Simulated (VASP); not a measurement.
Crystal: GaSb.

```
Ga Sb
1.0
     0.00000    3.04800    3.04800
     3.04800    0.00000    3.04800
     3.04800    3.04800    0.00000
Ga Sb
1 1
Direct
  0.00000 0.00000 0.00000
  0.25000 0.25000 0.25000
```

```yaml
Program: VASP 6.6.1
Task: relaxation of cell and atoms
Functional: PBE
Potentials_or_basis: VASP PAW PBE potentials, release 64 (Ga_d, Sb)
Cutoff: 500 eV
k_mesh: 10 × 10 × 10
Occupations: gaussian, width 0.01 eV
Spin: no spin polarisation
```

At the start: pressure 3.0 GPa; volume 28.32 Å³/atom.

Question: Where does the relaxation end?

Answer: Over 3 steps the energy falls by 15.2 meV/atom and the volume is 30.02 Å³/atom (+6.0 %); space group F-43m (No. 216, to 0.1 Å) before and after.

Step by step:
```
step  energy change (eV)  largest force (eV/Å)  pressure (GPa)  volume (Å³)
   1              0.0000                0.0000            3.00        56.63
   2             -0.0280                0.0000           -0.74        61.10
   3             -0.0305                0.0000            0.01        60.05
```

Final structure:
```
CELL_PARAMETERS angstrom
0.00000 3.10808 3.10808
3.10808 0.00000 3.10808
3.10808 3.10808 0.00000
ATOMIC_POSITIONS crystal
Ga 0.00000 0.00000 0.00000
Sb 0.25000 0.25000 0.25000
```

Timing: the PBE cell relaxation behind this (2 atoms in its input) took 52 s (wall time) on one MPI rank of Intel Xeon 8481C. Launch command: `mpirun -np 1 vasp_std > vasp.out`. The host was shared with other jobs, which can slow a run.
